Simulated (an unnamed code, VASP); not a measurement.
# SnS2: VASP beside the unnamed code

```
Sn S
1.0
     3.58754    0.00000    0.00000
    -1.79377    3.10690    0.00000
     0.00000    0.00000    5.84255
Sn S
1 2
Direct
  0.00000 0.00000 0.00000
  0.33333 0.66667 0.25400
  0.66667 0.33333 0.74600
```

Change from the starting cell: hydrostatic strain -2.0%.

Alike in both runs: task single point; functional HSE06; k mesh 6 × 6 × 4; no spin polarisation.

|  | VASP | unnamed code |
| --- | --- | --- |
| version | VASP 6.6.1 | unnamed code |
| potentials or method | VASP PAW PBE potentials, release 64 (Sn_d, S) | plane waves, PAW |
| plane-wave cutoff (eV) | 400 | 420 |
| occupations | gaussian, width 0.01 eV | fixed |
| valence electrons in the cell | 26 | 26 |

VASP gave:

| Item | Value |
| --- | --- |
| gap on the k mesh at the Fermi level (eV) | 2.39 |
| pressure (GPa) | 2.9 |
| traceless stress, the component that is largest in VASP (GPa) | -1.87 |
| rms of the force components (eV/Å) | 0.128 |

Task: Which values does the unnamed code return?

Result: gap on the k mesh at the Fermi level (eV): 2.39; pressure (GPa): 3.1; traceless stress, the component that is largest in VASP (GPa): -1.88; rms of the force components (eV/Å): 0.122.

Atom by atom the forces differ by 0.006 eV/Å (rms over components). The unnamed code's warnings: stress exchange threshold loose, stress scf threshold loose.

Time and hardware:

|  | VASP | unnamed code |
| --- | --- | --- |
| wall time | not given | 44 s |
| run on | 1 core | 2 threads |
| processor | Intel Xeon Platinum 8259CL (Skylake/Cascade Lake) | AMD EPYC 7R13 (Zen 3) |
| GPUs | none | 1 NVIDIA H100 GPU |
| launch command | `mpirun -np 1 vasp_std > vasp.out` | not recorded |

Each time is that of a single run on a host shared with other jobs, which can slow it. A time includes anything else that the run computed. The unnamed code was a development build.
